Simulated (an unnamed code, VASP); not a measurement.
Two plane-wave programs on AlPt

```
CELL_PARAMETERS angstrom
4.84546 0.00000 0.00000
0.00000 4.84546 0.00000
0.00000 0.00000 4.84546
ATOMIC_POSITIONS crystal
Al 0.84414 0.84414 0.84414
Al 0.65586 0.15586 0.34414
Al 0.34414 0.65586 0.15586
Al 0.15586 0.34414 0.65586
Pt 0.15497 0.15497 0.15497
Pt 0.34503 0.84503 0.65497
Pt 0.65497 0.34503 0.84503
Pt 0.84503 0.65497 0.34503
```

Alike in both runs: functional r2SCAN; k mesh 8 × 8 × 8; occupations gaussian, width 0.05 eV; no spin polarisation.

The unnamed code relaxed the structure, and its values are those at the end. VASP's run is a single point on that final structure, the one shown.

```csv
,VASP,unnamed code
version,VASP 6.6.1,unnamed code
potentials or method,"VASP PAW PBE potentials, release 64 (Al, Pt)","scalar-relativistic, plane waves, PAW"
plane-wave cutoff (eV),520,500
valence electrons in the cell,52,84
```

```tsv
	VASP	unnamed code	unnamed code less VASP
gap on the k mesh at the Fermi level (eV)	none	none	-
pressure (GPa)	4.2	4.3	+0.10
rms of the force components (eV/Å)	0.009	0.008	-0.0014
```

VASP's potentials were made for PBE, not for r2SCAN. A gap of «none» marks a metal or a gap that the smearing closes. With one functional, cell and mesh, what is left measures potentials, basis and numerics. VASP's potentials hold 52 valence electrons a cell and the unnamed code's 84, so a difference there can come from the potentials and not from the codes. The unnamed code's warnings: stress scf threshold loose.

Neither program's run includes spin-orbit coupling.

Cost of the runs:

|  | unnamed code | VASP |
| --- | --- | --- |
| wall time | 21 s | not given |
| run on | 4 threads | 1 core |
| processor | Intel Xeon Platinum 8375C (Ice Lake) | Intel Xeon 8259CL |
| launch command | `dft run input.yaml --threads 4 --pin off --max-ram 10240MiB --backend cpu --events-out ev --progress --plain --runs-dir out` | `mpirun -np 1 vasp_std > vasp.out` |

Each time is that of a single run on a shared host, so it is rough. The unnamed code's time covers its whole relaxation, of 2 steps. The unnamed code was a development build. These times show the scale of the cost.
